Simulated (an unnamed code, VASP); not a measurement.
One calculation of Sc2Al3As3, two programs

```
CELL_PARAMETERS angstrom
4.10953 0.00000 0.00000
0.00000 3.74959 0.00000
0.00000 0.00000 9.50756
ATOMIC_POSITIONS crystal
Sc 0.00000 0.00000 0.77329
Sc 0.00000 0.00000 0.22671
Al 0.00000 0.50000 0.50000
Al 0.50000 0.00000 0.00000
Al 0.50000 0.00000 0.50000
As 0.50000 0.50000 0.70569
As 0.50000 0.50000 0.29431
As 0.00000 0.50000 0.00000
```

Change from the starting cell: species swapped into the La2Tl3Pb3 type (Pmmm, No. 47).

Alike in both runs: functional PBE; k mesh 4 × 4 × 2; occupations gaussian, width 0.2 eV; no spin polarisation.

The unnamed code relaxed the structure, and its values are those at the end. VASP's run is a single point on that final structure, the one shown.

```csv
,VASP,unnamed code
version,VASP 6.6.1,unnamed code
potentials or method,"VASP PAW PBE potentials, release 64 (Sc_sv, Al, As)","scalar-relativistic, plane waves, PAW"
plane-wave cutoff (eV),520,420
valence electrons in the cell,46,76
```

VASP gave:

* gap on the k mesh at the Fermi level (eV): none
* pressure (GPa): -0.1
* rms of the force components (eV/Å): 0.017

Question: What did the unnamed code give for the same quantities?

Answer: gap on the k mesh at the Fermi level (eV): none; pressure (GPa): -0.2; rms of the force components (eV/Å): 0.016.

A gap of «none» marks a metal or a gap that the smearing closes. VASP's potentials hold 46 valence electrons a cell and the unnamed code's 76, so a difference there can come from the potentials and not from the codes.

The k mesh is coarse, so the values compare programs but aren't converged.

Time and hardware:

|  | unnamed code | VASP |
| --- | --- | --- |
| wall time | 63 s | not given |
| run on | 1 thread | 1 core |
| processor | Arm Neoverse V1 | virtual AMD Turin |
| launch command | `dft run input.yaml --threads 1 --pin off --max-ram 2560MiB --backend cpu --events-out ev --progress --plain --runs-dir out` | `mpirun -np 1 vasp_std > vasp.out` |

Each run was timed once on a shared host, so it is rough. The unnamed code's time covers its whole relaxation, of 6 steps. The unnamed code was a development build. These times show the scale of the cost.
